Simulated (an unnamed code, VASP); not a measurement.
**AlO2: VASP beside the unnamed code**

```
Al O
1.0
     1.45838    0.84200    4.01913
    -1.45838    0.84200    4.01913
     0.00000   -1.68400    4.01913
Al O
1 2
Direct
  0.00000 0.00000 0.00000
  0.59100 0.59100 0.59100
  0.40900 0.40900 0.40900
```

Change from the starting cell: species swapped into the VS2 type (R-3m, No. 166).

Alike in both runs: functional PBE; k mesh 6 × 6 × 6; occupations gaussian, width 0.1 eV; no spin polarisation.

The unnamed code relaxed the structure, and its values are those at the end. VASP's run is a single point on that final structure, the one shown.

|  | VASP | unnamed code |
| --- | --- | --- |
| version | VASP 6.6.1 | unnamed code |
| potentials or method | VASP PAW PBE potentials, release 64 (Al, O) | scalar-relativistic, plane waves, PAW |
| plane-wave cutoff (eV) | 520 | 420 |
| valence electrons in the cell | 15 | 15 |

VASP gave:

| Item | Value |
| --- | --- |
| gap on the k mesh at the Fermi level (eV) | none |
| pressure (GPa) | 0.1 |
| rms of the force components (eV/Å) | 0.006 |

Q: Which values does the unnamed code return?

A: gap on the k mesh at the Fermi level (eV): none; pressure (GPa): 0.1; rms of the force components (eV/Å): 0.000.

A gap of «none» marks a metal or a gap that the smearing closes. With one functional, cell and mesh, what is left measures potentials, basis and numerics.

The k mesh is coarse, so the values compare programs but aren't converged.

Run times:

|  | VASP | unnamed code |
| --- | --- | --- |
| wall time | not given | 24 s |
| run on | 1 core | 1 thread |
| processor | Intel Xeon Platinum 8259CL (Skylake/Cascade Lake) | Arm Neoverse V1 |
| launch command | `mpirun -np 1 vasp_std > vasp.out` | `dft run input.yaml --threads 1 --pin off --max-ram 2048MiB --backend cpu --events-out ev --progress --plain --runs-dir out` |

Each time is that of a single run on a shared host, so it is rough. The unnamed code's time covers its whole relaxation, of 19 steps. The unnamed code was a development build.
